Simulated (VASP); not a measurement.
# SnH2 (Fm-3m) in VASP: single point with PBEsol

Aim: the single point of SnH2 with PBEsol.

Everything below comes from runs of VASP 6.6.1. Logs are shortened: lines on timing, memory, paths and dates and some standing lists are left out, and cuts for length are marked.

## (1) The cell of the first run

Symmetry: Fm-3m, No. 225, cubic system. Conventional cell: a = 5.309 Å, b = 5.309 Å, c = 5.309 Å, α = 90.00°, β = 90.00°, γ = 90.00°. Sn (site symmetry m-3m) has 8 H at 2.30 Å within 3.0 Å. Within 3.0 Å of H (site symmetry -43m) lie 4 Sn at 2.30 Å and 6 H at 2.65 Å.

## (2) Single point, PBEsol

File INCAR:

```
ALGO     = Normal         # electronic algorithm
EDIFF    = 1E-6           # SCF threshold, eV
ENCUT    = 500            # plane-wave cutoff, eV
GGA      = PS             # functional
GGA_COMPAT= False        
ISIF     = 2              # what is computed and relaxed
ISMEAR   = -1             # smearing method
LASPH    = True           # aspherical terms in the spheres
LCHARG   = False          # write CHGCAR
LREAL    = False          # projectors in reciprocal space
LWAVE    = False          # write WAVECAR
NBANDS   = 15             # bands
NELM     = 120            # most SCF steps
PREC     = Accurate       # precision mode
SIGMA    = 0.02           # smearing width, eV
```

File KPOINTS:

```
k-points
0
Gamma
  4 4 4
```

File POSCAR:

```
SnH2
1.0
    0.0000000000      2.6545080103      2.6545080103
    2.6545080103      0.0000000000      2.6545080103
    2.6545080103      2.6545080103      0.0000000000
Sn H
1 2
Direct
    0.0000000000      0.0000000000      0.0000000000
    0.2500000000      0.2500000000      0.2500000000
    0.7500000000      0.7500000000      0.7500000000
```

Potentials or basis: VASP PAW PBE potentials, release 64 (Sn_d, H).

On the command line:

```sh
cat potpaw_PBE.64/Sn_d/POTCAR potpaw_PBE.64/H/POTCAR > POTCAR
mpirun -np 1 vasp_std > vasp.out
```

OUTCAR:

```text
EDIFF = 1E-6
   ENCUT = 500
   GGA = PS
   ISIF = 2
   ISMEAR = -1
   LASPH = True
   LREAL = False
   NELM = 120
   PREC = Accurate

 ion  position               nearest neighbor table
   1  0.000  0.000  0.000-   3 2.30   3 2.30   3 2.30   2 2.30   3 2.30   2 2.30   2 2.30   2 2.30

   2  0.250  0.250  0.250-   1 2.30   1 2.30   1 2.30   1 2.30
   3  0.750  0.750  0.750-   1 2.30   1 2.30   1 2.30   1 2.30

  LATTYP: Found a face centered cubic cell.
 ALAT       =     5.3090160206

  Lattice vectors:

 A1 = (   0.0000000000,   2.6545080103,   2.6545080103)
 A2 = (   2.6545080103,   0.0000000000,   2.6545080103)
 A3 = (   2.6545080103,   2.6545080103,   0.0000000000)

Analysis of symmetry for initial positions (statically):
=====================================================================
 Subroutine PRICEL returns:
 Original cell was already a primitive cell.

 Routine SETGRP: Setting up the symmetry group for a
 face centered cubic supercell.

 Subroutine GETGRP returns: Found 48 space group operations
 (whereof 48 operations were pure point group operations)
 out of a pool of 48 trial point group operations.

The static configuration has the point symmetry O_h .

Analysis of symmetry for dynamics (positions and initial velocities):
=====================================================================
 Subroutine PRICEL returns:
 Original cell was already a primitive cell.

 Routine SETGRP: Setting up the symmetry group for a
 face centered cubic supercell.

 Subroutine GETGRP returns: Found 48 space group operations
 (whereof 48 operations were pure point group operations)
 out of a pool of 48 trial point group operations.

The dynamic configuration has the point symmetry O_h .

 Subroutine INISYM returns: Found 48 space group operations
 (whereof 48 operations are pure point group operations),
 and found     1 'primitive' translations

----------------------------------------------------------------------------------------

                                     Primitive cell

  volume of cell :      37.4095

  direct lattice vectors                    reciprocal lattice vectors
     0.000000000  2.654508010  2.654508010    -0.188358821  0.188358821  0.188358821
     2.654508010  0.000000000  2.654508010     0.188358821 -0.188358821  0.188358821
     2.654508010  2.654508010  0.000000000     0.188358821  0.188358821 -0.188358821

  length of vectors
     3.754041230  3.754041230  3.754041230     0.326247049  0.326247049  0.326247049

  position of ions in fractional coordinates (direct lattice)
     0.000000000  0.000000000  0.000000000
     0.250000000  0.250000000  0.250000000
     0.750000000  0.750000000  0.750000000

  ion indices of the primitive-cell ions
   primitive index   ion index
                 1           1
                 2           2
                 3           3

----------------------------------------------------------------------------------------

 KPOINTS: k-points

Automatic generation of k-mesh.
 Grid dimensions read from file:
 generate k-points for:    4    4    4

 Generating k-lattice:

  Cartesian coordinates                     Fractional coordinates (reciprocal lattice)
    -0.047089705  0.047089705  0.047089705     0.250000000  0.000000000  0.000000000
     0.047089705 -0.047089705  0.047089705     0.000000000  0.250000000  0.000000000
     0.047089705  0.047089705 -0.047089705     0.000000000  0.000000000  0.250000000

  Length of vectors
     0.081561762  0.081561762  0.081561762

  Shift w.r.t. Gamma in fractional coordinates (k-lattice)
     0.000000000  0.000000000  0.000000000

 Subroutine IBZKPT returns following result:
 ===========================================

 Found      8 irreducible k-points:

 Following reciprocal coordinates:
            Coordinates               Weight
  0.000000  0.000000  0.000000      1.000000
  0.250000  0.000000  0.000000      8.000000
  0.500000  0.000000  0.000000      4.000000
  0.250000  0.250000  0.000000      6.000000
  0.500000  0.250000  0.000000     24.000000
 -0.250000  0.250000  0.000000     12.000000
  0.500000  0.500000  0.000000      3.000000
 -0.250000  0.500000  0.250000      6.000000
   k-points           NKPTS =      8   k-points in BZ     NKDIM =      8   number of bands    NBANDS=     15
   number of dos      NEDOS =    301   number of ions     NIONS =      3
   total plane-waves  NPLWV =  21952
   dimension x,y,z NGX =    28 NGY =   28 NGZ =   28
   dimension x,y,z NGXF=    56 NGYF=   56 NGZF=   56
   ions per type =               1   2
   NGX,Y,Z   is equivalent  to a cutoff of  12.40, 12.40, 12.40 a.u.
   NGXF,Y,Z  is equivalent  to a cutoff of  24.80, 24.80, 24.80 a.u.
 SYSTEM =  unknown system
   PREC   = accura    normal or accurate (medium, high low for compatibility)
   ISTART =      0    job   : 0-new  1-cont  2-samecut
   ICHARG =      2    charge: 1-file 2-atom 10-const
   ISPIN  =      1    spin polarized calculation?
   LNONCOLLINEAR =      F non collinear calculations
   LSORBIT =      F    spin-orbit coupling
   LASPH  =      T    aspherical Exc in radial PAW
   ENCUT  =  500.0 eV  36.75 Ry    6.06 a.u.   6.84  6.84  6.84*2*pi/ulx,y,z
   NELM   =    120;   NELMIN=  2; NELMDL= -5     # of ELM steps
   EDIFF  = 0.1E-05   stopping-criterion for ELM
   LREAL  =      F    real-space projection
   EDIFFG = 0.1E-04   stopping-criterion for IOM
   NSW    =      0    number of steps for IOM
   IBRION =     -1    ionic relax: 0-MD 1-quasi-New 2-CG
   NFREE  =      0    steps in history (QN), initial steepest desc. (CG)
   ISIF   =      2    stress and relaxation
   ISYM   =      2    0-nonsym 1-usesym 2-fastsym
   POTIM  = 0.5000    time-step for ionic-motion
   TEBEG  =    0.0;   TEEND  =   0.0 temperature during run
   PSTRESS=    0.0 pullay stress
   NELECT =      16.0000    total number of electrons
   NUPDOWN=      -1.0000    fix difference up-down
   EMIN   =  10.00;   EMAX   =-10.00  energy-range for DOS
   EFERMI =   0.00;   METHOD = LEGACY
   ISMEAR =    -1;   SIGMA  =   0.02  broadening in eV -4-tet -1-fermi 0-gaus
   EFERMI_NEDOS =   21; number of points for ismear=-14 and -15
   IALGO  =     38    algorithm
   IMIX   =      4    mixing-type and parameters
     AMIX     =   0.40;   BMIX     =  1.00
     AMIX_MAG =   1.60;   BMIX_MAG =  1.00
  volume/ion in A,a.u.               =      12.47        84.15
  Fermi-wavevector in a.u.,A,eV,Ry     =   1.233448  2.330878 20.699816  1.521394
  Thomas-Fermi vector in A             =   2.368178
   LORBIT       =      0    0 simple, 1 ext, 2 COOP (PROOUT), +10 PAW based schemes
   GGA     = PS    functional components
   LHFCALC =     F    Hartree Fock is set to
   AEXX    =    0.0000 exact exchange contribution
   IVDW    =     0    specifies the selected vdW correction
   LEPSILON=     F    determine dielectric tensor
   LRPA    =     F    only Hartree local field effects (RPA)
 non-spin polarized calculation
  energy-cutoff  :      500.00
  volume of cell :       37.41
 maximum number of plane-waves:       960
   NGX = 13   NGY = 13   NGZ = 13

 number of electron      15.9999996 magnetization

 Free energy of the ion-electron system (eV)
  ---------------------------------------------------
  ext. energy  EPLUGINS =         0.00000000
  ---------------------------------------------------
  free energy    TOTEN  =        -9.52384565 eV

  energy without entropy =       -9.52243952  energy(sigma->0) =       -9.52314258

 E-fermi :   6.5337     XC(G=0):  -9.9518

 val. band max:        6.2871801513   @ k =   0.5000   0.5000   0.0000
 cond. band min:       6.5557049914   @ k =   0.5000   0.0000   0.0000
 fundamental gap:      0.2685248401
 Fermi energy:         6.5337332920

 k-point     1 :       0.0000    0.0000    0.0000
  band No.  band energies     occupation
      1     -15.7539      2.00000
      2     -15.7539      2.00000
      3     -15.7539      2.00000
      4     -15.7209      2.00000
      5     -15.7209      2.00000
      6      -5.7131      2.00000
      7       5.0384      2.00000
      8      10.4586      0.00000
      9      10.4586      0.00000
     10      10.4586      0.00000
     11      11.2092      0.00000
     12      13.8812      0.00000
     13      13.8812      0.00000
     14      13.8812      0.00000
     15      16.7329      0.00000

 k-point     2 :       0.2500    0.0000    0.0000
  band No.  band energies     occupation
      1     -15.7591      2.00000
      2     -15.7446      2.00000
      3     -15.7446      2.00000
      4     -15.7126      2.00000
      5     -15.7126      2.00000
      6      -4.7314      2.00000
      7       3.0890      2.00000
      8       6.8155      0.00000
      9       9.4697      0.00000
     10       9.4697      0.00000
     11      10.9411      0.00000
     12      14.5329      0.00000
     13      14.5329      0.00000
     14      16.4438      0.00000
     15      17.2203      0.00000

 k-point     3 :       0.5000    0.0000    0.0000
  band No.  band energies     occupation
      1     -15.7654      2.00000
      2     -15.7483      2.00000
      3     -15.7483      2.00000
      4     -15.6912      2.00000
      5     -15.6912      2.00000
      6      -2.4557      2.00000
      7      -0.7410      2.00000
      8       6.5557      0.50001
      9       8.8798      0.00000
     10       8.8798      0.00000
     11       9.8539      0.00000
     12      13.5517      0.00000
     13      13.5517      0.00000
     14      19.2703      0.00000
     15      21.1878      0.00000
[... 55 lines left out ...]
 k-point     7 :       0.5000    0.5000    0.0000
  band No.  band energies     occupation
      1     -15.8065      2.00000
      2     -15.7551      2.00000
      3     -15.6934      2.00000
      4     -15.6843      2.00000
      5     -15.6843      2.00000
      6      -0.8673      2.00000
      7      -0.2516      2.00000
      8       3.3505      2.00000
      9       6.2872      1.99999
     10       6.2872      1.99999
     11       9.7133      0.00000
     12      15.6758      0.00000
     13      22.5009      0.00000
     14      22.6705      0.00000
     15      22.6705      0.00000

 k-point     8 :      -0.2500    0.5000    0.2500
  band No.  band energies     occupation
      1     -15.7467      2.00000
      2     -15.7467      2.00000
      3     -15.7396      2.00000
      4     -15.7079      2.00000
      5     -15.6843      2.00000
      6      -0.0971      2.00000
      7       0.5086      2.00000
      8       0.5086      2.00000
      9       4.9277      2.00000
     10      11.1796      0.00000
     11      11.1796      0.00000
     12      13.9390      0.00000
     13      15.9190      0.00000
     14      21.1471      0.00000
     15      21.1471      0.00000

------------------------ aborting loop because EDIFF is reached ----------------------------------------

  FORCE on cell =-STRESS in cart. coord.  units (eV):
  Direction    XX          YY          ZZ          XY          YZ          ZX
  --------------------------------------------------------------------------------------
  -------------------------------------------------------------------------------------
  Total       -0.7010566     -0.7010566     -0.7010566     -0.0000000     -0.0000000     -0.0000000
  in kB      -30.0248975    -30.0248975    -30.0248975     -0.0000000     -0.0000000     -0.0000000
  external PRESSURE =     -30.0248975 kB  Pullay stress =       0.0000000 kB

 VOLUME and BASIS-vectors are now :
 -----------------------------------------------------------------------------
  energy-cutoff  :      500.00
  volume of cell :       37.41
      direct lattice vectors                 reciprocal lattice vectors
     0.000000000  2.654508010  2.654508010    -0.188358821  0.188358821  0.188358821
     2.654508010  0.000000000  2.654508010     0.188358821 -0.188358821  0.188358821
     2.654508010  2.654508010  0.000000000     0.188358821  0.188358821 -0.188358821

 POSITION                                       TOTAL-FORCE (eV/Angst)
 -----------------------------------------------------------------------------------
      0.00000      0.00000      0.00000        -0.000000     -0.000000     -0.000000
      1.32725      1.32725      1.32725        -0.000000     -0.000000     -0.000000
      3.98176      3.98176      3.98176         0.000000      0.000000      0.000000
 -----------------------------------------------------------------------------------
    total drift:                               -0.000000     -0.000000      0.000000

  FREE ENERGIE OF THE ION-ELECTRON SYSTEM (eV)
  ---------------------------------------------------
  free  energy   TOTEN  =        -9.5238456456 eV

  energy  without entropy=       -9.5224395151  energy(sigma->0) =       -9.52314258
```

Run time: 6.5 s. Hardware: 1 thread of AMD EPYC (Zen 3), shared host; peak memory 0.12 GiB.

What came out:

```
Free energy            : -9.5238 eV
Pressure               : -3.0 GPa
Band gap on the k mesh : zero (bands 8 and 9 overlap by 5.53 eV)
```

Caveat: the k points lie up to 0.51 Å⁻¹ apart, too coarse for converged energies and pressures of a metal; the structure was generated, so it needn't be the stable form of SnH2; the PAW data sets were made with another functional, which shifts forces and pressure a little; spin-orbit coupling is left out, which moves the levels of the heavy elements.

The gap in the log of VASP goes by the Fermi energy; the results here count the filled bands.